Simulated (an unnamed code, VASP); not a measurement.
Two plane-wave programs on Si5Te

```
Si Te
1.0
     2.26767   -7.44404    0.00000
     2.26767    7.44404    0.00000
     0.00000    0.00000    3.86018
Si Te
5 1
Direct
  0.21473 0.78527 0.00000
  0.12040 0.87960 0.50000
  0.00000 0.00000 0.00000
  0.87960 0.12040 0.50000
  0.78527 0.21473 0.00000
  0.50000 0.50000 0.50000
```

Alike in both runs: functional PBE; k mesh 10 × 10 × 10; occupations gaussian, width 0.1 eV; no spin polarisation.

The unnamed code relaxed the structure, and its values are those at the end. VASP's run is a single point on that final structure, the one shown.

|  | VASP | unnamed code |
| --- | --- | --- |
| version | VASP 6.6.1 | unnamed code |
| potentials or method | VASP PAW PBE potentials, release 64 (Si, Te) | scalar-relativistic, plane waves, PAW |
| plane-wave cutoff (eV) | 520 | 420 |
| valence electrons in the cell | 26 | 36 |

```csv
,VASP,unnamed code,unnamed code less VASP
gap on the k mesh at the Fermi level (eV),none,none,-
pressure (GPa),0.0,0.0,+0.03
```

A gap of «none» marks a metal or a gap that the smearing closes. With one functional, cell and mesh, what is left measures potentials, basis and numerics. VASP's potentials hold 26 valence electrons a cell and the unnamed code's 36, so a difference there can come from the potentials and not from the codes.

Spin-orbit coupling is off throughout.

How long it took:

|  | unnamed code | VASP |
| --- | --- | --- |
| wall time | 7.3 min | not given |
| run on | 1 thread | 1 core |
| processor | Arm Neoverse N1 | Intel Xeon 8259CL |
| launch command | `dft run input.yaml --threads 1 --pin off --max-ram 2560MiB --backend cpu --events-out ev --progress --plain --runs-dir out` | `mpirun -np 1 vasp_std > vasp.out` |

Each time is that of a single run on a host shared with other jobs, which can slow it. The unnamed code's time covers its whole relaxation, of 6 steps. The unnamed code was a development build. These times show the scale of the cost.
